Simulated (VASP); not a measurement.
Input of a VASP 6.6.1 run:

POSCAR

```
Gd3Bi
1.0
    0.0000000000      4.0765232900      4.0765232900
    4.0765232900      0.0000000000      4.0765232900
    4.0765232900      4.0765232900      0.0000000000
Gd Bi
3 1
Direct
    0.5000000000      0.5000000000      0.5000000000
    0.2500000000      0.2500000000      0.2500000000
    0.7500000000      0.7500000000      0.7500000000
    0.0000000000      0.0000000000      0.0000000000
```

The input INCAR.step1:

```
SYSTEM = Gd3Bi
  ALGO = Normal
  EDIFF = 1E-4
  ENCUT = 520
  GGA = PE
  ISMEAR = 0
  ISPIN = 2
  LASPH = .True.
  LCHARG = .False.
  LDAU = .True.
  LDAUJ = 0 0
  LDAUL = 3 -1
  LDAUTYPE = 2
  LDAUU = 3.85 0
  LMAXMIX = 6
  LREAL = .False.
  LWAVE = .True.
  MAGMOM = 7 -7 7 0
  NBANDS = 46
  NELM = 150
  PREC = Accurate
  SIGMA = 0.1079
```

The input INCAR.step2:

```
SYSTEM = Gd3Bi
  ALGO = Normal
  EDIFF = 1E-6
  ENCUT = 520
  ISIF = 2
  ISMEAR = 0
  ISPIN = 2
  ISTART = 1
  LASPH = .True.
  LCHARG = .False.
  LDAU = .True.
  LDAUJ = 0 0
  LDAUL = 3 -1
  LDAUPRINT = 1
  LDAUTYPE = 2
  LDAUU = 3.85 0
  LMAXMIX = 6
  LMIXTAU = .True.
  LORBIT = 11
  LREAL = .False.
  LWAVE = .False.
  MAGMOM = 7 -7 7 0
  METAGGA = R2SCAN
  NBANDS = 46
  NELM = 150
  PREC = Accurate
  SIGMA = 0.1079
```

The input KPOINTS:

```
k-points
0
Gamma
  5 5 5
  0 0 0
```

Potentials or basis: VASP PAW PBE potentials, release 64 (Gd, Bi_d).

The run is started by

```bash
$ cat potpaw_PBE.64/Gd/POTCAR potpaw_PBE.64/Bi_d/POTCAR > POTCAR
$ cp INCAR.step1 INCAR
$ mpirun -np 1 vasp_std > vasp.out
$ cp INCAR.step2 INCAR
$ mpirun -np 1 vasp_std > vasp.out
```

Q: Predict the net moment.

A: 10.49 μB per cell.

Q: Predict the pressure.

A: -3.7 GPa.

Q: What does it give for the site moments?

A: Gd +7.40, -6.71, +7.27; Bi -0.06 μB.

Eigenvalues of the final occupation matrices:
```tsv
site	spin	trace	eigenvalues
site 1 f	1	6.93	0.99 0.99 0.99 0.99 0.99 0.99 0.99
site 1 f	2	0.00	0.00 0.00 0.00 0.00 0.00 0.00 0.00
site 2 f	1	0.02	0.00 0.00 0.00 0.00 0.00 0.00 0.00
site 2 f	2	6.93	0.99 0.99 0.99 0.99 0.99 0.99 0.99
site 3 f	1	6.93	0.99 0.99 0.99 0.99 0.99 0.99 0.99
site 3 f	2	0.01	0.00 0.00 0.00 0.00 0.00 0.00 0.00
```

Caveat: the cell stands under tension; the PAW data sets were made with another functional, which shifts forces and pressure a little; spin-orbit coupling is left out, which moves the levels of the heavy elements. The state reached can hang on the start; a lower one may exist.

The r2SCAN+U single point behind this (4 atoms in its input) took 11 min on one MPI rank of Intel Xeon 6975P-C (Granite Rapids). The host was shared with other jobs, which can slow a run.
